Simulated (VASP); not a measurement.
# TiAl3 (P2/m) in VASP: single point with PBEsol

Aim: the single point of TiAl3 with PBEsol.

All numbers are computed with VASP 6.6.1; they aren't measurements. Logs are shortened: lines on timing, memory, paths and dates and some standing lists are left out, and cuts for length are marked.

**1. The cell of the first run**

The typed cell holds 4 atoms: a = 3.948 Å, b = 3.948 Å, c = 3.952 Å, α = 90.00°, β = 87.71°, γ = 90.00°.

**2. Single point, PBEsol (shear of c along a, cell held: +4.0 %)**

INCAR

```
SYSTEM = TiAl3
PREC     = Accurate       ! precision mode
ENCUT    = 520            ! plane-wave cutoff, eV
EDIFF    = 1E-6           ! SCF threshold, eV
ISMEAR   = 0              ! smearing method
SIGMA    = 0.1            ! smearing width, eV
LREAL    = .FALSE.        ! projectors in reciprocal space
LASPH    = .TRUE.         ! aspherical terms in the spheres
NELM     = 80             ! most SCF steps
ALGO     = Fast           ! electronic algorithm
ISIF     = 2              ! what is computed and relaxed
LWAVE    = .FALSE.        ! write WAVECAR
LCHARG   = .FALSE.        ! write CHGCAR
GGA      = PS             ! functional
NBANDS   = 18             ! bands
```

KPOINTS

```
regular mesh
0
G
  14 14 14
  0 0 0
```

POSCAR

```
TiAl3
1.0
    3.9483448104      0.0000000000      0.0000000000
    0.0000000000      3.9483448104      0.0000000000
    0.1579337924      0.0000000000      3.9483448104
Ti Al
1 3
Direct
    0.0000000000      0.0000000000      0.0000000000
    0.5000000000      0.5000000000      0.0000000000
    0.5000000000      0.0000000000      0.5000000000
    0.0000000000      0.5000000000      0.5000000000
```

Potentials or basis: VASP PAW PBE potentials, release 64 (Ti_sv, Al).

The run is started by

```bash
> cat potpaw_PBE.64/Ti_sv/POTCAR potpaw_PBE.64/Al/POTCAR > POTCAR
> mpirun -np 1 vasp_std > vasp.out
```

OUTCAR:

```text
SYSTEM = TiAl3
   PREC = Accurate
   ENCUT = 520
   EDIFF = 1E-6
   ISMEAR = 0
   LREAL = .FALSE.
   LASPH = .TRUE.
   NELM = 80
   ISIF = 2
   GGA = PS

 ion  position               nearest neighbor table
   1  0.000  0.000  0.000-   3 2.74   3 2.74   2 2.79   2 2.79   2 2.79   2 2.79   4 2.79   4 2.79
                             4 2.79   4 2.79   3 2.85   3 2.85
   2  0.500  0.500  0.000-   4 2.74   4 2.74   1 2.79   1 2.79   1 2.79   1 2.79   3 2.79   3 2.79
                             3 2.79   3 2.79   4 2.85   4 2.85
   3  0.500  0.000  0.500-   1 2.74   1 2.74   4 2.79   4 2.79   4 2.79   4 2.79   2 2.79   2 2.79
                             2 2.79   2 2.79   1 2.85   1 2.85
   4  0.000  0.500  0.500-   2 2.74   2 2.74   3 2.79   3 2.79   3 2.79   3 2.79   1 2.79   1 2.79
                             1 2.79   1 2.79   2 2.85   2 2.85

  LATTYP: Found a simple monoclinic cell.
 ALAT       =     3.9483448104
 B/A-ratio  =     1.0000000000
 C/A-ratio  =     1.0007996803
 COS(beta)  =    -0.0399680383

  Lattice vectors:

 A1 = (   3.9483448104,   0.0000000000,   0.0000000000)
 A2 = (   0.0000000000,  -3.9483448104,   0.0000000000)
 A3 = (  -0.1579337924,   0.0000000000,  -3.9483448104)

Analysis of symmetry for initial positions (statically):
=====================================================================
 Subroutine PRICEL returns:
 Original cell was already a primitive cell.

 Routine SETGRP: Setting up the symmetry group for a
 simple monoclinic supercell.

 Subroutine GETGRP returns: Found  4 space group operations
 (whereof  4 operations were pure point group operations)
 out of a pool of  4 trial point group operations.

The static configuration has the point symmetry C_2h.

Analysis of symmetry for dynamics (positions and initial velocities):
=====================================================================
 Subroutine PRICEL returns:
 Original cell was already a primitive cell.

 Routine SETGRP: Setting up the symmetry group for a
 simple monoclinic supercell.

 Subroutine GETGRP returns: Found  4 space group operations
 (whereof  4 operations were pure point group operations)
 out of a pool of  4 trial point group operations.

The dynamic configuration has the point symmetry C_2h.

 Subroutine INISYM returns: Found  4 space group operations
 (whereof  4 operations are pure point group operations),
 and found     1 'primitive' translations

----------------------------------------------------------------------------------------

                                     Primitive cell

  volume of cell :      61.5524

  direct lattice vectors                    reciprocal lattice vectors
     3.948344810  0.000000000  0.000000000     0.253270686  0.000000000 -0.010130827
     0.000000000  3.948344810  0.000000000     0.000000000  0.253270686  0.000000000
     0.157933792  0.000000000  3.948344810     0.000000000  0.000000000  0.253270686

  length of vectors
     3.948344810  3.948344810  3.951502224     0.253473222  0.253270686  0.253270686

  position of ions in fractional coordinates (direct lattice)
     0.000000000  0.000000000  0.000000000
     0.500000000  0.500000000  0.000000000
     0.500000000  0.000000000  0.500000000
     0.000000000  0.500000000  0.500000000

  ion indices of the primitive-cell ions
   primitive index   ion index
                 1           1
                 2           2
                 3           3
                 4           4

----------------------------------------------------------------------------------------

 KPOINTS: regular mesh

Automatic generation of k-mesh.
 Grid dimensions read from file:
 generate k-points for:   14   14   14

 Generating k-lattice:

  Cartesian coordinates                     Fractional coordinates (reciprocal lattice)
     0.018090763  0.000000000 -0.000723631     0.071428571  0.000000000  0.000000000
     0.000000000  0.018090763  0.000000000     0.000000000  0.071428571  0.000000000
     0.000000000  0.000000000  0.018090763     0.000000000  0.000000000  0.071428571

  Length of vectors
     0.018105230  0.018090763  0.018090763

  Shift w.r.t. Gamma in fractional coordinates (k-lattice)
     0.000000000  0.000000000  0.000000000

 Subroutine IBZKPT returns following result:
 ===========================================

 Found    800 irreducible k-points:

 Following reciprocal coordinates:
            Coordinates               Weight
  0.000000  0.000000  0.000000      1.000000
  0.071429  0.000000 -0.000000      2.000000
  0.142857  0.000000 -0.000000      2.000000
  0.214286  0.000000 -0.000000      2.000000
  0.285714  0.000000  0.000000      2.000000
  0.357143  0.000000  0.000000      2.000000
[... 16 lines left out ...]
  0.428571  0.142857 -0.000000      4.000000
  0.500000  0.142857 -0.000000      2.000000
 [... further k-points ...]
   k-points           NKPTS =    800   k-points in BZ     NKDIM =    800   number of bands    NBANDS=     18
   number of dos      NEDOS =    301   number of ions     NIONS =      4
   total plane-waves  NPLWV =  27000
   dimension x,y,z NGX =    30 NGY =   30 NGZ =   30
   dimension x,y,z NGXF=    60 NGYF=   60 NGZF=   60
   ions per type =               1   3
   NGX,Y,Z   is equivalent  to a cutoff of  12.63, 12.63, 12.62 a.u.
   NGXF,Y,Z  is equivalent  to a cutoff of  25.26, 25.26, 25.24 a.u.
 SYSTEM =  TiAl3
   PREC   = accura    normal or accurate (medium, high low for compatibility)
   ISTART =      0    job   : 0-new  1-cont  2-samecut
   ICHARG =      2    charge: 1-file 2-atom 10-const
   ISPIN  =      1    spin polarized calculation?
   LNONCOLLINEAR =      F non collinear calculations
   LSORBIT =      F    spin-orbit coupling
   LASPH  =      T    aspherical Exc in radial PAW
   ENCUT  =  520.0 eV  38.22 Ry    6.18 a.u.   7.34  7.34  7.35*2*pi/ulx,y,z
   NELM   =     80;   NELMIN=  2; NELMDL= -5     # of ELM steps
   EDIFF  = 0.1E-05   stopping-criterion for ELM
   LREAL  =      F    real-space projection
   EDIFFG = 0.1E-04   stopping-criterion for IOM
   NSW    =      0    number of steps for IOM
   IBRION =     -1    ionic relax: 0-MD 1-quasi-New 2-CG
   NFREE  =      0    steps in history (QN), initial steepest desc. (CG)
   ISIF   =      2    stress and relaxation
   ISYM   =      2    0-nonsym 1-usesym 2-fastsym
   POTIM  = 0.5000    time-step for ionic-motion
   TEBEG  =    0.0;   TEEND  =   0.0 temperature during run
   PSTRESS=    0.0 pullay stress
   NELECT =      21.0000    total number of electrons
   NUPDOWN=      -1.0000    fix difference up-down
   EMIN   =  10.00;   EMAX   =-10.00  energy-range for DOS
   EFERMI =   0.00;   METHOD = LEGACY
   ISMEAR =     0;   SIGMA  =   0.10  broadening in eV -4-tet -1-fermi 0-gaus
   EFERMI_NEDOS =   21; number of points for ismear=-14 and -15
   IALGO  =     68    algorithm
   IMIX   =      4    mixing-type and parameters
     AMIX     =   0.40;   BMIX     =  1.00
     AMIX_MAG =   1.60;   BMIX_MAG =  1.00
  volume/ion in A,a.u.               =      15.39       103.84
  Fermi-wavevector in a.u.,A,eV,Ry     =   1.143930  2.161715 17.804261  1.308576
  Thomas-Fermi vector in A             =   2.280624
   LORBIT       =      0    0 simple, 1 ext, 2 COOP (PROOUT), +10 PAW based schemes
   GGA     = PS    functional components
   LHFCALC =     F    Hartree Fock is set to
   AEXX    =    0.0000 exact exchange contribution
   IVDW    =     0    specifies the selected vdW correction
   LEPSILON=     F    determine dielectric tensor
   LRPA    =     F    only Hartree local field effects (RPA)
 non-spin polarized calculation
 RMM-DIIS sequential band-by-band and
 Gauss-broadening in eV      SIGMA  =   0.10
  energy-cutoff  :      520.00
  volume of cell :       61.55
 maximum number of plane-waves:      1688
 NGX is ok and might be reduce to    30

 number of electron      20.9999994 magnetization

 Free energy of the ion-electron system (eV)
  ---------------------------------------------------
  ext. energy  EPLUGINS =         0.00000000
  ---------------------------------------------------
  free energy    TOTEN  =       -22.10044621 eV

  energy without entropy =      -22.08851296  energy(sigma->0) =      -22.09447958

 E-fermi :   9.1124     XC(G=0): -10.9368

 val. band max:        9.1114554572   @ k =  -0.2143   0.0000   0.2143
 cond. band min:       9.1138774124   @ k =   0.4286   0.0714  -0.0000
 fundamental gap:      0.0024219552
 Fermi energy:         9.1124023975

 k-point     1 :       0.0000    0.0000    0.0000
  band No.  band energies     occupation
      1     -47.6041      2.00000
      2     -24.0282      2.00000
      3     -24.0134      2.00000
      4     -23.9957      2.00000
      5      -1.7489      2.00000
      6       5.9829      2.00000
[... 10 lines left out ...]
     17      14.4377      0.00000
     18      14.8544      0.00000

 k-point     2 :       0.0714    0.0000   -0.0000
  band No.  band energies     occupation
      1     -47.6041      2.00000
      2     -24.0287      2.00000
      3     -24.0133      2.00000
      4     -23.9962      2.00000
      5      -1.6989      2.00000
      6       5.5568      2.00000
[... 10 lines left out ...]
     17      14.4487      0.00000
     18      14.7915      0.00000

 k-point     3 :       0.1429    0.0000   -0.0000
  band No.  band energies     occupation
      1     -47.6040      2.00000
      2     -24.0302      2.00000
      3     -24.0131      2.00000
      4     -23.9975      2.00000
      5      -1.5496      2.00000
      6       4.7561      2.00000
[... 10 lines left out ...]
     17      14.3187      0.00000
     18      14.4899      0.00000

 k-point     4 :       0.2143    0.0000   -0.0000
  band No.  band energies     occupation
      1     -47.6038      2.00000
      2     -24.0327      2.00000
      3     -24.0128      2.00000
      4     -23.9990      2.00000
      5      -1.3031      2.00000
      6       3.8823      2.00000
[... 375 lines left out ...]
      4     -24.0010      2.00000
      5      -0.3550      2.00000
      6       2.3823      2.00000
[... 10 lines left out ...]
     17      13.2078      0.00000
     18      14.6279      0.00000

 k-point    23 :       0.4286    0.1429   -0.0000
  band No.  band energies     occupation
      1     -47.6031      2.00000
      2     -24.0404      2.00000
      3     -24.0157      2.00000
      4     -24.0016      2.00000
      5       0.1157      2.00000
      6       1.6765      2.00000
[... 10 lines left out ...]
     17      13.1074      0.00000
     18      14.5946      0.00000

 k-point    24 :       0.5000    0.1429   -0.0000
  band No.  band energies     occupation
      1     -47.6031      2.00000
      2     -24.0412      2.00000
      3     -24.0156      2.00000
      4     -24.0018      2.00000
      5       0.4305      2.00000
      6       1.2828      2.00000
[... 10 lines left out ...]
     17      13.0684      0.00000
     18      14.5776      0.00000

 [... further k-points ...]

------------------------ aborting loop because EDIFF is reached ----------------------------------------

  FORCE on cell =-STRESS in cart. coord.  units (eV):
  Direction    XX          YY          ZZ          XY          YZ          ZX
  --------------------------------------------------------------------------------------
  -------------------------------------------------------------------------------------
  Total        0.1540932     -0.0057766      0.2204087      0.0000000      0.0000000     -1.3013076
  in kB        4.0109640     -0.1503608      5.7371232      0.0000000      0.0000000    -33.8723495
  external PRESSURE =       3.1992422 kB  Pullay stress =       0.0000000 kB

 VOLUME and BASIS-vectors are now :
 -----------------------------------------------------------------------------
  energy-cutoff  :      520.00
  volume of cell :       61.55
      direct lattice vectors                 reciprocal lattice vectors
     3.948344810  0.000000000  0.000000000     0.253270686  0.000000000 -0.010130827
     0.000000000  3.948344810  0.000000000     0.000000000  0.253270686  0.000000000
     0.157933792  0.000000000  3.948344810     0.000000000  0.000000000  0.253270686

 POSITION                                       TOTAL-FORCE (eV/Angst)
 -----------------------------------------------------------------------------------
      0.00000      0.00000      0.00000        -0.000000      0.000000      0.000000
      1.97417      1.97417      0.00000         0.000000      0.000000      0.000000
      2.05314      0.00000      1.97417         0.000000      0.000000      0.000000
      0.07897      1.97417      1.97417         0.000000      0.000000      0.000000
 -----------------------------------------------------------------------------------
    total drift:                               -0.000000     -0.000000     -0.000000

  FREE ENERGIE OF THE ION-ELECTRON SYSTEM (eV)
  ---------------------------------------------------
  free  energy   TOTEN  =       -22.1004462073 eV

  energy  without entropy=      -22.0885129595  energy(sigma->0) =      -22.09447958
```

Wall time 35 min (1 thread of AMD EPYC 9755, shared host); peak memory 0.8 GiB.

Results:

| Property | Result |
| --- | --- |
| Free energy | -22.1004 eV |
| Pressure | 0.3 GPa |
| Band gap on the k mesh | zero (an odd number of electrons rules out a gap without spin polarisation) |

Stress tensor (GPa, compression positive):
```
 0.40  0.00 -3.39
 0.00 -0.02  0.00
-3.39  0.00  0.57
```

Caveat: the cell differs from its parent crystal (shear of c along a, cell held: +4.0 %); the PAW data sets were made with another functional, which shifts forces and pressure a little.
